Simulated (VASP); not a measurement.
# Au (Cmcm) in VASP: further runs

The runs below take Au through single point, with LDA.

Everything below comes from runs of VASP 6.6.1. Logs are shortened: lines on timing, memory, paths and dates and some standing lists are left out, and cuts for length are marked.

### 1 The cell of the first run

The structure is orthorhombic, space group Cmcm (No. 63). The conventional cell has a = 2.823 Å, b = 5.112 Å, c = 4.893 Å, α = 90.00°, β = 90.00°, γ = 90.00°. Au (site symmetry m2m) has 12 Au at 2.82 to 2.97 Å within 3.7 Å.

### 2 Single point, LDA

The input, INCAR:

```
SYSTEM = Au
PREC     = Accurate       ! precision mode
ENCUT    = 500            ! plane-wave cutoff, eV
EDIFF    = 1E-6           ! SCF threshold, eV
ISMEAR   = 1              ! smearing method
SIGMA    = 0.15           ! smearing width, eV
LREAL    = .FALSE.        ! projectors in reciprocal space
LASPH    = .TRUE.         ! aspherical terms in the spheres
NELM     = 120            ! most SCF steps
ALGO     = Normal         ! electronic algorithm
ISIF     = 2              ! what is computed and relaxed
LWAVE    = .FALSE.        ! write WAVECAR
LCHARG   = .FALSE.        ! write CHGCAR
NBANDS   = 18             ! bands
GGA_COMPAT= .FALSE.
```

The input, KPOINTS:

```
Automatic mesh
0
G
  13 13 7
  0 0 0
```

The input, POSCAR:

```
Au
1.0
    2.9196900000      0.0000000000      0.0000000000
   -1.5553013916      2.4709567534      0.0000000000
    0.0000000000      0.0000000000      4.8931700000
Au
2
Direct
    0.6653280000      0.3346720000      0.2500000000
    0.3346720000      0.6653280000      0.7500000000
```

Potentials or basis: VASP PAW LDA potentials, release 64 (Au).

On the command line:

```console
> cat potpaw_LDA.64/Au/POTCAR > POTCAR
> mpirun -np 1 vasp_std > vasp.out
```

OUTCAR:

```text
SYSTEM = Au
   PREC = Accurate
   ENCUT = 500
   EDIFF = 1E-6
   ISMEAR = 1
   LREAL = .FALSE.
   LASPH = .TRUE.
   NELM = 120
   ISIF = 2

 ion  position               nearest neighbor table
   1  0.665  0.335  0.250-   2 2.95   2 2.95   2 2.95   2 2.95   2 2.97   2 2.97
   2  0.335  0.665  0.750-   1 2.95   1 2.95   1 2.95   1 2.95   1 2.97   1 2.97

  LATTYP: Found a base centered orthorhombic cell.
 ALAT       =     2.8226199801
 B/A-ratio  =     1.8110359015
 C/A-ratio  =     1.7335560701

  Lattice vectors:

 A1 = (   2.9196900000,   0.0000000000,   0.0000000000)
 A2 = (  -1.5553013916,   2.4709567534,   0.0000000000)
 A3 = (   0.0000000000,   0.0000000000,   4.8931700000)

Analysis of symmetry for initial positions (statically):
=====================================================================
 Subroutine PRICEL returns:
 Original cell was already a primitive cell.

 Routine SETGRP: Setting up the symmetry group for a
 base centered orthorhombic supercell.

 Subroutine GETGRP returns: Found  8 space group operations
 (whereof  4 operations were pure point group operations)
 out of a pool of  8 trial point group operations.

The static configuration has the point symmetry C_2h.
 The point group associated with its full space group is D_2h.

Analysis of symmetry for dynamics (positions and initial velocities):
=====================================================================
 Subroutine PRICEL returns:
 Original cell was already a primitive cell.

 Routine SETGRP: Setting up the symmetry group for a
 base centered orthorhombic supercell.

 Subroutine GETGRP returns: Found  8 space group operations
 (whereof  4 operations were pure point group operations)
 out of a pool of  8 trial point group operations.

The dynamic configuration has the point symmetry C_2h.
 The point group associated with its full space group is D_2h.

 Subroutine INISYM returns: Found  8 space group operations
 (whereof  4 operations are pure point group operations),
 and found     1 'primitive' translations

----------------------------------------------------------------------------------------

                                     Primitive cell

  volume of cell :      35.3014

  direct lattice vectors                    reciprocal lattice vectors
     2.919690000  0.000000000  0.000000000     0.342502115  0.215582088  0.000000000
    -1.555301392  2.470956753  0.000000000     0.000000000  0.404701539  0.000000000
     0.000000000  0.000000000  4.893170000     0.000000000  0.000000000  0.204366495

  length of vectors
     2.919690000  2.919690000  4.893170000     0.404701539  0.404701539  0.204366495

  position of ions in fractional coordinates (direct lattice)
     0.665328000  0.334672000  0.250000000
     0.334672000  0.665328000  0.750000000

  ion indices of the primitive-cell ions
   primitive index   ion index
                 1           1
                 2           2

----------------------------------------------------------------------------------------

 KPOINTS: Automatic mesh

Automatic generation of k-mesh.
 Grid dimensions read from file:
 generate k-points for:   13   13    7

 Generating k-lattice:

  Cartesian coordinates                     Fractional coordinates (reciprocal lattice)
     0.026346317  0.016583238  0.000000000     0.076923077  0.000000000  0.000000000
     0.000000000  0.031130888  0.000000000     0.000000000  0.076923077  0.000000000
     0.000000000  0.000000000  0.029195214     0.000000000  0.000000000  0.142857143

  Length of vectors
     0.031130888  0.031130888  0.029195214

  Shift w.r.t. Gamma in fractional coordinates (k-lattice)
     0.000000000  0.000000000  0.000000000

 Subroutine IBZKPT returns following result:
 ===========================================

 Found    196 irreducible k-points:

 Following reciprocal coordinates:
            Coordinates               Weight
  0.000000  0.000000  0.000000      1.000000
  0.076923 -0.000000  0.000000      4.000000
  0.153846 -0.000000  0.000000      4.000000
  0.230769 -0.000000  0.000000      4.000000
  0.307692 -0.000000  0.000000      4.000000
  0.384615 -0.000000  0.000000      4.000000
[... 16 lines left out ...]
  0.384615  0.153846  0.000000      4.000000
  0.461538  0.153846  0.000000      4.000000
 [... further k-points ...]
   k-points           NKPTS =    196   k-points in BZ     NKDIM =    196   number of bands    NBANDS=     18
   number of dos      NEDOS =    301   number of ions     NIONS =      2
   total plane-waves  NPLWV =  20736
   dimension x,y,z NGX =    24 NGY =   24 NGZ =   36
   dimension x,y,z NGXF=    48 NGYF=   48 NGZF=   72
   ions per type =               2
   NGX,Y,Z   is equivalent  to a cutoff of  13.67, 13.67, 12.23 a.u.
   NGXF,Y,Z  is equivalent  to a cutoff of  27.33, 27.33, 24.46 a.u.
 SYSTEM =  Au
   PREC   = accura    normal or accurate (medium, high low for compatibility)
   ISTART =      0    job   : 0-new  1-cont  2-samecut
   ICHARG =      2    charge: 1-file 2-atom 10-const
   ISPIN  =      1    spin polarized calculation?
   LNONCOLLINEAR =      F non collinear calculations
   LSORBIT =      F    spin-orbit coupling
   LASPH  =      T    aspherical Exc in radial PAW
   ENCUT  =  500.0 eV  36.75 Ry    6.06 a.u.   5.32  5.32  8.92*2*pi/ulx,y,z
   NELM   =    120;   NELMIN=  2; NELMDL= -5     # of ELM steps
   EDIFF  = 0.1E-05   stopping-criterion for ELM
   LREAL  =      F    real-space projection
   EDIFFG = 0.1E-04   stopping-criterion for IOM
   NSW    =      0    number of steps for IOM
   IBRION =     -1    ionic relax: 0-MD 1-quasi-New 2-CG
   NFREE  =      0    steps in history (QN), initial steepest desc. (CG)
   ISIF   =      2    stress and relaxation
   ISYM   =      2    0-nonsym 1-usesym 2-fastsym
   POTIM  = 0.5000    time-step for ionic-motion
   TEBEG  =    0.0;   TEEND  =   0.0 temperature during run
   PSTRESS=    0.0 pullay stress
   NELECT =      22.0000    total number of electrons
   NUPDOWN=      -1.0000    fix difference up-down
   EMIN   =  10.00;   EMAX   =-10.00  energy-range for DOS
   EFERMI =   0.00;   METHOD = LEGACY
   ISMEAR =     1;   SIGMA  =   0.15  broadening in eV -4-tet -1-fermi 0-gaus
   EFERMI_NEDOS =   21; number of points for ismear=-14 and -15
   IALGO  =     38    algorithm
   IMIX   =      4    mixing-type and parameters
     AMIX     =   0.40;   BMIX     =  1.00
     AMIX_MAG =   1.60;   BMIX_MAG =  1.00
  volume/ion in A,a.u.               =      17.65       119.11
  Fermi-wavevector in a.u.,A,eV,Ry     =   1.398358  2.642513 26.604896  1.955405
  Thomas-Fermi vector in A             =   2.521524
   LORBIT       =      0    0 simple, 1 ext, 2 COOP (PROOUT), +10 PAW based schemes
   GGA     = CA    functional components
   LHFCALC =     F    Hartree Fock is set to
   AEXX    =    0.0000 exact exchange contribution
   IVDW    =     0    specifies the selected vdW correction
   LEPSILON=     F    determine dielectric tensor
   LRPA    =     F    only Hartree local field effects (RPA)
 non-spin polarized calculation
 Methfessel and Paxton  Order N= 1 SIGMA  =   0.15
  energy-cutoff  :      500.00
  volume of cell :       35.30
 maximum number of plane-waves:       909
 NGX is ok and might be reduce to    24

 number of electron      21.9999996 magnetization

 Free energy of the ion-electron system (eV)
  ---------------------------------------------------
  ext. energy  EPLUGINS =         0.00000000
  ---------------------------------------------------
  free energy    TOTEN  =        -8.81704188 eV

  energy without entropy =       -8.81632444  energy(sigma->0) =       -8.81680273

 E-fermi :   8.5569     XC(G=0): -12.7788

 val. band max:        8.5124018408   @ k =   0.0769  -0.0000   0.0000
 cond. band min:       8.5641062393   @ k =  -0.3077   0.0769   0.2857
 fundamental gap:      0.0517043985
 Fermi energy:         8.5568649132

 k-point     1 :       0.0000    0.0000    0.0000
  band No.  band energies     occupation
      1      -0.8507      2.00000
      2       1.5358      2.00000
      3       3.9261      2.00000
      4       3.9851      2.00000
      5       4.3177      2.00000
      6       4.5656      2.00000
[... 10 lines left out ...]
     17      26.5014      0.00000
     18      27.4386      0.00000

 k-point     2 :       0.0769   -0.0000    0.0000
  band No.  band energies     occupation
      1      -0.6612      2.00000
      2       1.6968      2.00000
      3       3.8987      2.00000
      4       4.1279      2.00000
      5       4.3747      2.00000
      6       4.5692      2.00000
[... 10 lines left out ...]
     17      25.8451      0.00000
     18      26.4520      0.00000

 k-point     3 :       0.1538   -0.0000    0.0000
  band No.  band energies     occupation
      1      -0.1173      2.00000
      2       2.1191      2.00000
      3       3.8005      2.00000
      4       4.3375      2.00000
      5       4.4874      2.00000
      6       4.5914      2.00000
[... 10 lines left out ...]
     17      25.0312      0.00000
     18      26.3388      0.00000

 k-point     4 :       0.2308   -0.0000    0.0000
  band No.  band energies     occupation
      1       0.6863      2.00000
      2       2.5201      2.00000
      3       3.7815      2.00000
      4       3.8522      2.00000
      5       4.1789      2.00000
      6       4.7392      2.00000
[... 10 lines left out ...]
     17      25.3608      0.00000
     18      25.7259      0.00000

 k-point     5 :       0.3077   -0.0000    0.0000
  band No.  band energies     occupation
      1       1.5081      2.00000
      2       2.4987      2.00000
      3       3.2487      2.00000
      4       4.0659      2.00000
      5       4.3064      2.00000
      6       4.5048      2.00000
[... 10 lines left out ...]
     17      22.8863      0.00000
     18      24.7910      0.00000

 k-point     6 :       0.3846   -0.0000    0.0000
  band No.  band energies     occupation
      1       1.9842      2.00000
      2       2.2988      2.00000
      3       2.8350      2.00000
      4       4.3177      2.00000
      5       4.4074      2.00000
      6       4.6040      2.00000
[... 10 lines left out ...]
     17      21.5104      0.00000
     18      23.8161      0.00000

 k-point     7 :       0.4615   -0.0000    0.0000
  band No.  band energies     occupation
      1       2.1095      2.00000
      2       2.1665      2.00000
      3       2.6256      2.00000
      4       4.2141      2.00000
      5       4.5102      2.00000
      6       4.7332      2.00000
[... 10 lines left out ...]
     17      20.4665      0.00000
     18      23.3005      0.00000

 k-point     8 :       0.0769    0.0769    0.0000
  band No.  band energies     occupation
      1      -0.2797      2.00000
      2       2.0078      2.00000
      3       3.9058      2.00000
      4       4.3952      2.00000
      5       4.5348      2.00000
      6       4.5742      2.00000
[... 10 lines left out ...]
     17      24.9545      0.00000
     18      26.6281      0.00000
[... 229 lines left out ...]
     17      26.3417      0.00000
     18      26.4964      0.00000

 k-point    20 :       0.1538    0.1538    0.0000
  band No.  band energies     occupation
      1       1.1931      2.00000
      2       2.9015      2.00000
      3       3.4609      2.00000
      4       3.5878      2.00000
      5       4.2130      2.00000
      6       4.3531      2.00000
[... 10 lines left out ...]
     17      25.3504      0.00000
     18      25.7340      0.00000

 k-point    21 :       0.2308    0.1538    0.0000
  band No.  band energies     occupation
      1       2.0220      2.00000
      2       2.9320      2.00000
      3       3.1419      2.00000
      4       3.5361      2.00000
      5       4.1221      2.00000
      6       4.3039      2.00000
[... 10 lines left out ...]
     17      22.9074      0.00000
     18      24.0716      0.00000

 k-point    22 :       0.3077    0.1538    0.0000
  band No.  band energies     occupation
      1       2.4940      2.00000
      2       2.6961      2.00000
      3       2.8343      2.00000
      4       4.0212      2.00000
      5       4.0239      2.00000
      6       4.6219      2.00000
[... 10 lines left out ...]
     17      21.6748      0.00000
     18      23.0779      0.00000

 k-point    23 :       0.3846    0.1538    0.0000
  band No.  band energies     occupation
      1       2.5514      2.00000
      2       2.5880      2.00000
      3       2.6895      2.00000
      4       4.0444      2.00000
      5       4.4966      2.00000
      6       4.5406      2.00000
[... 10 lines left out ...]
     17      20.5979      0.00000
     18      22.6306      0.00000

 k-point    24 :       0.4615    0.1538    0.0000
  band No.  band energies     occupation
      1       2.5440      2.00000
      2       2.5801      2.00000
      3       2.7144      2.00000
      4       4.1279      2.00000
      5       4.4225      2.00000
      6       4.5613      2.00000
[... 10 lines left out ...]
     17      20.7320      0.00000
     18      22.5967      0.00000

 [... further k-points ...]

------------------------ aborting loop because EDIFF is reached ----------------------------------------

  FORCE on cell =-STRESS in cart. coord.  units (eV):
  Direction    XX          YY          ZZ          XY          YZ          ZX
  --------------------------------------------------------------------------------------
  -------------------------------------------------------------------------------------
  Total       -2.2342564     -1.7576052     -2.2081777      0.3786354      0.0000000      0.0000000
  in kB     -101.4031381    -79.7700232   -100.2195433     17.1846086      0.0000000      0.0000000
  external PRESSURE =     -93.7975682 kB  Pullay stress =       0.0000000 kB

 VOLUME and BASIS-vectors are now :
 -----------------------------------------------------------------------------
  energy-cutoff  :      500.00
  volume of cell :       35.30
      direct lattice vectors                 reciprocal lattice vectors
     2.919690000  0.000000000  0.000000000     0.342502115  0.215582088  0.000000000
    -1.555301392  2.470956753  0.000000000     0.000000000  0.404701539  0.000000000
     0.000000000  0.000000000  4.893170000     0.000000000  0.000000000  0.204366495

 POSITION                                       TOTAL-FORCE (eV/Angst)
 -----------------------------------------------------------------------------------
      1.42204      0.82696      1.22329        -0.010343      0.005711     -0.000000
     -0.05765      1.64400      3.66988         0.010343     -0.005711      0.000000
 -----------------------------------------------------------------------------------
    total drift:                               -0.000000      0.000000     -0.000000

  FREE ENERGIE OF THE ION-ELECTRON SYSTEM (eV)
  ---------------------------------------------------
  free  energy   TOTEN  =        -8.8170418790 eV

  energy  without entropy=       -8.8163244377  energy(sigma->0) =       -8.81680273
```

Run time: 49 s. Hardware: 1 thread of Intel Xeon (Emerald Rapids), shared host; peak memory 0.21 GiB.

Results:

```
Free energy            : -8.8170 eV
Pressure               : -9.4 GPa
Largest force          : 0.012 eV/Å
Band gap on the k mesh : zero (bands 11 and 12 overlap by 5.76 eV)
```

Forces on the atoms (eV/Å):
```
Au  -0.010  0.006  0.000
Au   0.010 -0.006  0.000
```

Caveat: the cell stands under tension; spin-orbit coupling is left out, which moves the levels of the heavy elements.

### 3 Single point, LDA

The input, INCAR:

```
ALGO     = Normal         # electronic algorithm
EDIFF    = 1E-6           # SCF threshold, eV
ENCUT    = 500            # plane-wave cutoff, eV
GGA      = CA             # functional
GGA_COMPAT= False        
ISIF     = 2              # what is computed and relaxed
ISMEAR   = 1              # smearing method
LASPH    = True           # aspherical terms in the spheres
LCHARG   = False          # write CHGCAR
LREAL    = False          # projectors in reciprocal space
LWAVE    = False          # write WAVECAR
NBANDS   = 18             # bands
NELM     = 120            # most SCF steps
PREC     = Accurate       # precision mode
SIGMA    = 0.15           # smearing width, eV
```

The input, KPOINTS:

```
k-points
0
Gamma
  13 13 7
```

POSCAR is that of step 2.

Potentials or basis: VASP PAW LDA potentials, release 64 (Au).

On the command line:

```console
> cat potpaw_LDA.64/Au/POTCAR > POTCAR
> mpirun -np 1 vasp_std > vasp.out
```

Wall time 48 s (1 thread of Intel Xeon (Emerald Rapids), shared host); peak memory 0.21 GiB.

It converged, with:

```
Free energy            : -8.8170 eV
Pressure               : -9.4 GPa
Largest force          : 0.012 eV/Å
Band gap on the k mesh : zero (bands 11 and 12 overlap by 5.76 eV)
```

Forces in eV/Å, atoms in the order of the input:
```
Au  -0.010  0.006  0.000
Au   0.010 -0.006  0.000
```

Stress tensor (GPa, compression positive):
```
-10.14   1.72   0.00
  1.72  -7.98   0.00
  0.00   0.00 -10.02
```

Levels at points of the mesh, in eV from the Fermi level:
```tsv
k point	band 9	band 10	band 11	band 12	band 13	band 14
(0.00, 0.00, 0.00)	-3.18	-2.06	-1.97	-0.95	2.51	14.66
```

Caveat: the cell stands under tension; spin-orbit coupling is left out, which moves the levels of the heavy elements.

The gap in the log of VASP goes by the Fermi energy; the results here count the filled bands.